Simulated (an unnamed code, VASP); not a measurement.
Two plane-wave programs on HfSnTeS3

```
CELL_PARAMETERS angstrom
7.07713 0.00000 0.00000
-3.53857 6.12897 0.00000
0.00000 0.00000 5.05763
ATOMIC_POSITIONS crystal
Hf 0.33333 0.66667 0.50000
Sn 0.00000 0.00000 0.00000
Te 0.00000 0.00000 0.50000
S 0.20377 0.79623 0.00000
S 0.20377 0.40754 0.00000
S 0.59246 0.79623 0.00000
```

Alike in both runs: functional PBE; k mesh 6 × 6 × 8; occupations gaussian, width 0.1 eV; no spin polarisation.

The unnamed code relaxed the structure, and its values are those at the end. VASP's run is a single point on that final structure, the one shown.

|  | VASP | unnamed code |
| --- | --- | --- |
| version | VASP 6.6.1 | unnamed code |
| potentials or method | VASP PAW PBE potentials, release 64 (Hf_pv, Sn_d, Te, S) | scalar-relativistic, plane waves, PAW |
| plane-wave cutoff (eV) | 520 | 420 |
| valence electrons in the cell | 48 | 74 |

```csv
,VASP,unnamed code,unnamed code less VASP
gap on the k mesh at the Fermi level (eV),none,none,-
pressure (GPa),-0.1,0.0,+0.12
rms of the force components (eV/Å),0.008,0.001,-0.0074
```

A gap of «none» marks a metal or a gap that the smearing closes. VASP's potentials hold 48 valence electrons a cell and the unnamed code's 74, so a difference there can come from the potentials and not from the codes. The unnamed code's warnings: xc potential rough in thin density.

Spin-orbit coupling is off throughout.

How long it took:

- unnamed code: 175 s of wall time on 1 thread of an Intel Xeon at 2.7 GHz, started by `dft run input.yaml --threads 1 --pin off --max-ram 2560MiB --backend cpu --events-out ev --progress --plain --runs-dir out`.

Each time is that of a single run on a host shared with other jobs, which can slow it. The unnamed code's time covers its whole relaxation, of 4 steps. The unnamed code was a development build.
